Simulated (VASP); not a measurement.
# BiSbSe in VASP: further runs, part 2 of 2

VASP 6.6.1. Earlier steps stand in the parts before.

**3. Single point, PBE (volume scaled by 1.06)**

File INCAR:

```
ALGO = Normal ; EDIFF = 1E-6
ENCUT = 520 ; GGA = PE
ISIF = 2 ; ISMEAR = -1
LASPH = T ; LCHARG = T
LELF = T ; LREAL = F
LVHAR = T ; LWAVE = F
NBANDS = 20 ; NELM = 100
PREC = Accurate ; SIGMA = 0.05
```

File KPOINTS:

```
k-points
0
Gamma
  7 7 6
```

File POSCAR:

```
BiSbSe
1.0
    4.9110829347      0.0000000000      0.0000000000
   -2.4555414724      4.2531225796      0.0000000000
    0.0000000000      0.0000000000      4.7946307111
Sb Bi Se
1 1 1
Direct
    0.6666666700      0.3333333300      0.5000000000
    0.0000000000      0.0000000000      0.0000000000
    0.3333333300      0.6666666700      0.5000000000
```

Potentials or basis: VASP PAW PBE potentials, release 64 (Sb, Bi_d, Se).

Started as:

```sh
cat potpaw_PBE.64/Sb/POTCAR potpaw_PBE.64/Bi_d/POTCAR potpaw_PBE.64/Se/POTCAR > POTCAR
mpirun -np 1 vasp_std > vasp.out
```

OUTCAR:

```text
EDIFF = 1E-6
   ENCUT = 520
   GGA = PE
   ISIF = 2
   ISMEAR = -1
   LASPH = T
   LREAL = F
   NELM = 100
   PREC = Accurate

 ion  position               nearest neighbor table
   1  0.667  0.333  0.500-   3 2.84   3 2.84   3 2.84   2 3.71   2 3.71   2 3.71   2 3.71   2 3.71
                             2 3.71
   2  0.000  0.000  0.000-   1 3.71   1 3.71   1 3.71   1 3.71   1 3.71   1 3.71
   3  0.333  0.667  0.500-   1 2.84   1 2.84   1 2.84

  LATTYP: Found a hexagonal cell.
 ALAT       =     4.9110829347
 C/A-ratio  =     0.9762878727

  Lattice vectors:

 A1 = (   4.9110829347,   0.0000000000,   0.0000000000)
 A2 = (  -2.4555414724,   4.2531225796,   0.0000000000)
 A3 = (   0.0000000000,   0.0000000000,   4.7946307111)

Analysis of symmetry for initial positions (statically):
=====================================================================
 Subroutine PRICEL returns:
 Original cell was already a primitive cell.

 Routine SETGRP: Setting up the symmetry group for a
 hexagonal supercell.

 Subroutine GETGRP returns: Found 12 space group operations
[... 158 lines left out ...]

 Free energy of the ion-electron system (eV)
  ---------------------------------------------------
  ext. energy  EPLUGINS =         0.00000000
  ---------------------------------------------------
  free energy    TOTEN  =       -10.27778312 eV

  energy without entropy =      -10.25306511  energy(sigma->0) =      -10.26542412

 E-fermi :   4.8743     XC(G=0):  -9.1240

 val. band max:        4.8588253699   @ k =   0.2857  -0.0000   0.1667
 cond. band min:       4.8895609847   @ k =   0.2857  -0.0000   0.0000
 fundamental gap:      0.0307356148
 Fermi energy:         4.8742812443

 k-point     1 :       0.0000    0.0000    0.0000
  band No.  band energies     occupation
      1     -18.0622      2.00000
      2     -18.0622      2.00000
      3     -18.0596      2.00000
      4     -18.0570      2.00000
      5     -18.0570      2.00000
      6      -9.0072      2.00000
[... 541 lines left out ...]
     19      11.6547      0.00000
     20      12.4934      0.00000

 [... further k-points ...]
[... 5 lines left out ...]
  --------------------------------------------------------------------------------------
  -------------------------------------------------------------------------------------
  Total       -1.0582809     -1.0582809     -3.9828760      0.0000000      0.0000000      0.0000000
  in kB      -16.9305556    -16.9305556    -63.7187186      0.0000000      0.0000000      0.0000000
  external PRESSURE =     -32.5266100 kB  Pullay stress =       0.0000000 kB

 VOLUME and BASIS-vectors are now :
 -----------------------------------------------------------------------------
  energy-cutoff  :      520.00
  volume of cell :      100.15
      direct lattice vectors                 reciprocal lattice vectors
     4.911082935  0.000000000  0.000000000     0.203621078  0.117560684  0.000000000
    -2.455541472  4.253122580  0.000000000     0.000000000  0.235121368  0.000000000
     0.000000000  0.000000000  4.794630711     0.000000000  0.000000000  0.208566636

 POSITION                                       TOTAL-FORCE (eV/Angst)
 -----------------------------------------------------------------------------------
      2.45554      1.41771      2.39732         0.000000      0.000000      0.000000
      0.00000      0.00000      0.00000         0.000000      0.000000      0.000000
     -0.00000      2.83542      2.39732        -0.000000      0.000000      0.000000
 -----------------------------------------------------------------------------------
    total drift:                                0.000006     -0.000003     -0.000000

  FREE ENERGIE OF THE ION-ELECTRON SYSTEM (eV)
  ---------------------------------------------------
  free  energy   TOTEN  =       -10.2777831196 eV

  energy  without entropy=      -10.2530651130  energy(sigma->0) =      -10.26542412
```

Run time: 36 s. Hardware: 1 thread of Intel Xeon 6975P-C (Granite Rapids), shared host; peak memory 0.26 GiB.

What came out:

* Free energy: -10.2778 eV
* Pressure: -3.3 GPa
* Band gap on the k mesh: zero (band 13 reaches 5.28 eV, above the bottom of band 14 at 4.66 eV)

Stress tensor (GPa, compression positive):
```
-1.69  0.00  0.00
 0.00 -1.69  0.00
 0.00  0.00 -6.37
```

Caveat: spin-orbit coupling is left out, which moves the levels of the heavy elements.

**4. Single point, PBE (atoms moved at random)**

File INCAR:

```
SYSTEM = BiSbSe
ALGO = Normal
EDIFF = 1E-7
ENCUT = 520
GGA = PE
ISIF = 2
ISMEAR = -1
LASPH = .TRUE.
LCHARG = .FALSE.
LREAL = .FALSE.
LWAVE = .FALSE.
NBANDS = 20
NELM = 100
PREC = Accurate
SIGMA = 0.05
```

File KPOINTS:

```
k-points
0
G
  7 7 6
  0 0 0
```

File POSCAR:

```
BiSbSe
1.0
    4.8166155100      0.0000000000      0.0000000000
   -2.4083077600      4.1713113900      0.0000000000
    0.0000000000      0.0000000000      4.7024033100
Sb Bi Se
1 1 1
Direct
    0.6517890000      0.3266040000      0.5084670000
   -0.0013980000     -0.0034630000      0.0065640000
    0.3347570000      0.6641260000      0.4950100000
```

Potentials or basis: VASP PAW PBE potentials, release 64 (Sb, Bi_d, Se).

Started as:

```sh
cat potpaw_PBE.64/Sb/POTCAR potpaw_PBE.64/Bi_d/POTCAR potpaw_PBE.64/Se/POTCAR > POTCAR
mpirun -np 1 vasp_std > vasp.out
```

OUTCAR:

```text
SYSTEM = BiSbSe
   EDIFF = 1E-7
   ENCUT = 520
   GGA = PE
   ISIF = 2
   ISMEAR = -1
   LASPH = .TRUE.
   LREAL = .FALSE.
   NELM = 100
   PREC = Accurate

 ion  position               nearest neighbor table
   1  0.652  0.327  0.508-   3 2.73   3 2.76   3 2.85   2 3.59   2 3.60   2 3.65   2 3.66   2 3.67
                             2 3.68
   2  0.999  0.997  0.007-   1 3.59   1 3.60   1 3.65   1 3.66   1 3.67   1 3.68
   3  0.335  0.664  0.495-   1 2.73   1 2.76   1 2.85

  LATTYP: Found a hexagonal cell.
 ALAT       =     4.8166155100
 C/A-ratio  =     0.9762878727

  Lattice vectors:
[... 736 lines left out ...]
     19      12.3555      0.00000
     20      12.9197      0.00000

 [... further k-points ...]
[... 5 lines left out ...]
  --------------------------------------------------------------------------------------
  -------------------------------------------------------------------------------------
  Total        0.5392642      0.7698964     -3.3134988     -0.4968530     -0.0000880      0.0177629
  in kB        9.1448741     13.0559471    -56.1905043     -8.4256616     -0.0014920      0.3012235
  external PRESSURE =     -11.3298944 kB  Pullay stress =       0.0000000 kB

 VOLUME and BASIS-vectors are now :
 -----------------------------------------------------------------------------
  energy-cutoff  :      520.00
  volume of cell :       94.48
      direct lattice vectors                 reciprocal lattice vectors
     4.816615510  0.000000000  0.000000000     0.207614662  0.119866381  0.000000000
    -2.408307760  4.171311390  0.000000000     0.000000000  0.239732762  0.000000000
     0.000000000  0.000000000  4.702403310     0.000000000  0.000000000  0.212657217

 POSITION                                       TOTAL-FORCE (eV/Angst)
 -----------------------------------------------------------------------------------
      2.35285      1.36237      2.39102         0.090754      0.008836      0.196595
      2.40991      4.15687      0.03087         0.063406      0.016005     -0.025711
      0.01298      2.77028      2.32774        -0.154161     -0.024841     -0.170884
 -----------------------------------------------------------------------------------
    total drift:                                0.000110     -0.000641      0.000126

  FREE ENERGIE OF THE ION-ELECTRON SYSTEM (eV)
  ---------------------------------------------------
  free  energy   TOTEN  =       -10.3594309568 eV

  energy  without entropy=      -10.3371674136  energy(sigma->0) =      -10.34829919
```

Wall time 1.9 min (1 thread of Intel Xeon 6975P-C (Granite Rapids), shared host); peak memory 0.43 GiB.

What came out:

| Property | Result |
| --- | --- |
| Free energy | -10.3594 eV |
| Pressure | -1.1 GPa |
| Largest force | 0.231 eV/Å |
| Band gap on the k mesh | zero (band 13 reaches 5.91 eV, above the bottom of band 14 at 5.19 eV) |

Forces on the atoms (eV/Å):
```
Sb   0.091  0.009  0.197
Bi   0.063  0.016 -0.026
Se  -0.154 -0.025 -0.171
```

Stress tensor (GPa, compression positive):
```
 0.91 -0.84  0.03
-0.84  1.31  0.00
 0.03  0.00 -5.62
```

Levels at points of the mesh, in eV from the Fermi level:
```csv
k point,band 11,band 12,band 13,band 14,band 15,band 16
"(0.00, 0.00, 0.00)",-3.83,-1.53,-1.25,0.79,2.91,3.01
"(0.00, 0.00, 0.50)",-2.84,-0.36,0.04,0.19,0.23,0.42
```

Caveat: the cell differs from its parent crystal (atoms moved at random); spin-orbit coupling is left out, which moves the levels of the heavy elements.

**5. Summary**

```tsv
cell	gap on the mesh (eV)	pressure (GPa)
a = 4.880, b = 4.880, c = 4.764 Å, angles 90.0, 90.0, 120.0°, 3 atoms	none	-2.6
a = 4.911, b = 4.911, c = 4.795 Å, angles 90.0, 90.0, 120.0°, 3 atoms	none	-3.3
a = 4.817, b = 4.817, c = 4.702 Å, angles 90.0, 90.0, 120.0°, 3 atoms	none	-1.1
```

Alike in all rows: task single point; level PBE; potentials or basis VASP PAW PBE potentials, release 64 (Sb, Bi_d, Se); no spin polarisation; k mesh 7 × 7 × 6; cutoff (eV) 520; smearing fermi-dirac 0.05 eV.

Caveats: spin-orbit coupling is left out, which moves the levels of the heavy elements.

Total energies depend on the potentials used, so only differences within one code and one set of settings carry meaning.
